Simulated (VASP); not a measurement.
CaSe, 4 atoms in the cell. The structure is hexagonal, space group P6_3/mmc (No. 194). Conventional cell: a = 5.006 Å, b = 5.006 Å, c = 5.876 Å, α = 90.00°, β = 90.00°, γ = 120.00°. Ca (site symmetry -6m2) has 5 Se at 2.89 to 2.94 Å within 3.8 Å. Within 3.8 Å of Se (site symmetry -6m2) lie 5 Ca at 2.89 to 2.94 Å. 

- Program: VASP 6.6.1
- Task: single point
- Functional: r2SCAN
- Potentials or basis: VASP PAW PBE potentials, release 64 (Ca_sv, Se)
- Cutoff: 520 eV
- k mesh: 6 × 6 × 4
- Occupations: gaussian, width 0.01 eV
- Spin: no spin polarisation
- Dipole correction: no
- Further INCAR settings: ALGO = Normal; EDIFF = 1e-06; NBANDS = 24

Potentials or basis: VASP PAW PBE potentials, release 64 (Ca_sv, Se).

Command:

```console
$ cat potpaw_PBE.64/Ca_sv/POTCAR potpaw_PBE.64/Se/POTCAR > POTCAR
$ cp INCAR.step1 INCAR
$ mpirun -np 1 vasp_std > vasp.out
$ cp INCAR.step2 INCAR
$ mpirun -np 1 vasp_std > vasp.out
```

Hardware: 1 thread of AMD EPYC 9R45 96-Core Processor (Zen 5), with other jobs on the host.

Question: Estimate the wall time of this run.

Answer: Run time: 2.8 min on 1 thread of AMD EPYC 9R45 96-Core Processor (Zen 5) (shared host), peak memory 0.28 GiB. Counts: k points 21.
